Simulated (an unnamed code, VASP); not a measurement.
**CuI in VASP and in the unnamed code**

```
CELL_PARAMETERS angstrom
0.01768 3.01465 3.01465
3.01465 0.01768 3.01465
3.01465 3.01465 0.01768
ATOMIC_POSITIONS crystal
Cu 0.00069 0.00069 0.00069
I 0.24931 0.24931 0.24931
```

Change from the starting cell: epitaxial_111 strain -0.5%.

Alike in both runs: task single point; functional PBE; k mesh 8 × 8 × 8; occupations fermi-dirac, width 0.02 eV; no spin polarisation.

|  | VASP | unnamed code |
| --- | --- | --- |
| version | VASP 6.6.1 | unnamed code |
| potentials or method | VASP PAW PBE potentials, release 64 (Cu, I) | plane waves, PAW |
| plane-wave cutoff (eV) | 520 | 420 |
| valence electrons in the cell | 18 | 36 |

The unnamed code gave:

```
gap on the k mesh at the Fermi level (eV)                     : 1.18
pressure (GPa)                                                : 1.4
traceless stress, the component that is largest in VASP (GPa) : -0.13
```

**Question.** What did VASP give for the same quantities?

**Answer.** gap on the k mesh at the Fermi level (eV): 1.21; pressure (GPa): 1.4; traceless stress, the component that is largest in VASP (GPa): -0.13.

VASP's potentials hold 18 valence electrons a cell and the unnamed code's 36, so a difference there can come from the potentials and not from the codes.

Neither program's run includes spin-orbit coupling.

How long it took:

|  | VASP | unnamed code |
| --- | --- | --- |
| wall time | not given | 8.4 s |
| run on | 1 core | 2 threads |
| processor | Intel Xeon 6975P-C (Granite Rapids) | Arm Neoverse N1 |
| launch command | `mpirun -np 1 vasp_std > vasp.out` | `dft run input.yaml --threads 2 --pin off --max-ram 2211MiB --backend cpu --events-out ev --progress --plain --runs-dir out` |

Each time is that of a single run on a host shared with other jobs, which can slow it. A time includes anything else that the run computed. The unnamed code was a development build. These times show the scale of the cost.
